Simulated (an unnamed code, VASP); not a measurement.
## Lu in VASP and in the unnamed code

```
CELL_PARAMETERS angstrom
-1.95411 1.95411 1.95411
1.95411 -1.95411 1.95411
1.95411 1.95411 -1.95411
ATOMIC_POSITIONS crystal
Lu 0.00000 0.00000 0.00000
```

Alike in both runs: task relaxation of cell and atoms; functional r2SCAN; k mesh 10 × 10 × 10; occupations fermi-dirac, width 0.05 eV; no spin polarisation.

|  | VASP | unnamed code |
| --- | --- | --- |
| version | VASP 6.6.1 | unnamed code |
| potentials or method | VASP PAW PBE potentials, release 64 (Lu) | unnamed-code PAW |
| plane-wave cutoff (eV) | 600 | 500 |
| valence electrons in the cell | 25 | 25 |

|  | VASP | unnamed code | unnamed code less VASP |
| --- | --- | --- | --- |
| gap on the k mesh at the Fermi level, each at its own relaxed structure (eV) | none | none | - |
| relaxed volume (Å³/atom) | 29.69 | 29.49 | -0.200 |
| relaxed length of the cell vector where the two differ most in proportion (Å) | 3.379 | 3.371 | -0.0076 |

VASP's potentials were made for PBE, not for r2SCAN. A gap of «none» marks a metal or a gap that the smearing closes.

Spin-orbit coupling is off throughout. Noted on the unnamed code's run: the plane-wave basis is chosen anew once the cell has moved, so the energies of steps on either side of that aren't comparable.

Run times:

- unnamed code: 5 s of wall time on 2 threads of an Intel Xeon Platinum 8488C (Sapphire Rapids), started by `dft run input.yaml --threads 2 --pin off --max-ram 5632MiB --backend cpu --events-out ev --progress --plain --runs-dir out`.

Each run was timed once on a shared host, so it is rough. The unnamed code's time covers its whole relaxation, of 3 steps. The unnamed code was a development build. These times show the scale of the cost.
